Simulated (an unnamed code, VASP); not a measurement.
**Zr2S3: VASP beside the unnamed code**

```
Zr S
1.0
     4.60227   -1.72806    0.00144
     4.60227    1.72806    0.00144
    -2.52868    0.00000    6.19423
Zr S
2 3
Direct
  0.33831 0.33831 0.49077
  0.16124 0.16124 0.88277
  0.45903 0.45903 0.90075
  0.64066 0.64066 0.57130
  0.81099 0.81099 0.19728
```

Alike in both runs: functional PBE; k mesh 12 × 12 × 6; occupations gaussian, width 0.1 eV; no spin polarisation.

The unnamed code relaxed the structure, and its values are those at the end. VASP's run is a single point on that final structure, the one shown.

|  | VASP | unnamed code |
| --- | --- | --- |
| version | VASP 6.6.1 | unnamed code |
| potentials or method | VASP PAW PBE potentials, release 64 (Zr_sv, S), cutoff 520 eV | scalar-relativistic, plane waves, PAW |
| valence electrons in the cell | 42 | 42 |

|  | VASP | unnamed code | unnamed code less VASP |
| --- | --- | --- | --- |
| gap on the k mesh at the Fermi level (eV) | none | none | - |
| pressure (GPa) | 0.0 | 0.0 | +0.02 |
| rms of the force components (eV/Å) | 0.004 | 0.001 | -0.0024 |

A gap of «none» marks a metal or a gap that the smearing closes. The functional is the same, so the differences come from potentials, cutoffs and numerics.

Run times:

- unnamed code: 9.0 min of wall time on 1 thread (processor not recorded), started by `dft run input.yaml --threads 1 --pin off --max-ram 2560MiB --backend cpu --events-out ev --progress --plain --runs-dir out`.

Each run was timed once on a shared host, so it is rough. The unnamed code's time covers its whole relaxation, of 4 steps. The unnamed code was a development build.
